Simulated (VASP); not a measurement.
Here is a VASP 6.6.1 calculation.

INCAR

```
ALGO = Normal
EDIFF = 1E-6
ENCUT = 520
GGA = PE
ISIF = 2
ISMEAR = 0
LASPH = T
LCHARG = T
LELF = T
LREAL = F
LVHAR = T
LWAVE = F
NBANDS = 41
NELM = 80
PREC = Accurate
SIGMA = 0.2
```

Contents of KPOINTS:

```
k-points
0
Gamma
  6 4 4
```

The input POSCAR:

```
MgZr2N
1.0
    1.6266795405     -2.8174916118      0.0000000000
   -4.8800386215     -2.8174916117      0.0000000000
    0.0000000000      0.0000000000     -7.8473594667
Mg Zr N
2 4 2
Direct
    0.5000000000      0.5000000000      0.5000000000
    0.0000000000      1.0000000000      0.5000000000
    0.5000000000      0.8333333333      0.8397511164
    1.0000000000      0.3333333333      0.8397511164
    0.0000000000      0.6666666667      0.1602488836
    0.5000000000      0.1666666667      0.1602488836
    0.5000000000      0.5000000000      1.0000000000
    0.0000000000      0.0000000000      0.0000000000
```

Potentials or basis: VASP PAW PBE potentials, release 64 (Mg, Zr_sv, N).

Command:

```console
$ cat potpaw_PBE.64/Mg/POTCAR potpaw_PBE.64/Zr_sv/POTCAR potpaw_PBE.64/N/POTCAR > POTCAR
$ mpirun -np 1 vasp_std > vasp.out
```

(1) What does it give for the largest force?

(2) Predict the pressure.

(3) Estimate the band gap on the k mesh.

Results:

(1) 0.004 eV/Å.

(2) 0.1 GPa.

(3) zero (bands 31 and 32 overlap by 0.86 eV).

Run time: the PBE single point behind this (8 atoms in its input) took 6.7 min of wall time on one MPI rank of Intel Xeon 8259CL. The host was shared with other jobs, which can slow a run.
